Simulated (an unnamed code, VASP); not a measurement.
**MgSe: VASP beside the unnamed code**

```
Se Mg
1.0
     0.00000    2.77895    2.77895
     2.77895    0.00000    2.77895
     2.77895    2.77895    0.00000
Se Mg
1 1
Direct
  0.50000 0.50000 0.50000
  0.00000 0.00000 0.00000
```

Alike in both runs: task single point; functional PBEsol; k mesh 8 × 8 × 8; occupations fermi-dirac, width 0.05 eV; no spin polarisation.

|  | VASP | unnamed code |
| --- | --- | --- |
| version | VASP 6.6.1 | unnamed code |
| potentials or method | VASP PAW PBE potentials, release 64 (Se, Mg) | unnamed-code PAW |
| plane-wave cutoff (eV) | 600 | 420 |
| valence electrons in the cell | 8 | 26 |

|  | VASP | unnamed code | unnamed code less VASP |
| --- | --- | --- | --- |
| gap on the k mesh at the Fermi level (eV) | 1.67 | 1.68 | +0.014 |
| least direct gap on the mesh (eV) | 2.13 | 2.13 | +0.001 |
| pressure (GPa) | -3.5 | -3.4 | +0.08 |

VASP's potentials were made for PBE, not for PBEsol. VASP's potentials hold 8 valence electrons a cell and the unnamed code's 26, so a difference there can come from the potentials and not from the codes.

Cost of the runs:

|  | VASP | unnamed code |
| --- | --- | --- |
| wall time | not given | 0.32 s |
| run on | 1 core | 2 threads |
| processor | Intel Xeon 8259CL | AMD EPYC 9R45 (Zen 5) |
| launch command | `mpirun -np 1 vasp_std > vasp.out` | `dft run input.yaml --threads 2 --pin off --max-ram 5632MiB --backend cpu --events-out ev --progress --plain --runs-dir out` |

Each run was timed once on a shared host, so it is rough. A run may also have computed things that aren't shown. The unnamed code was a development build.
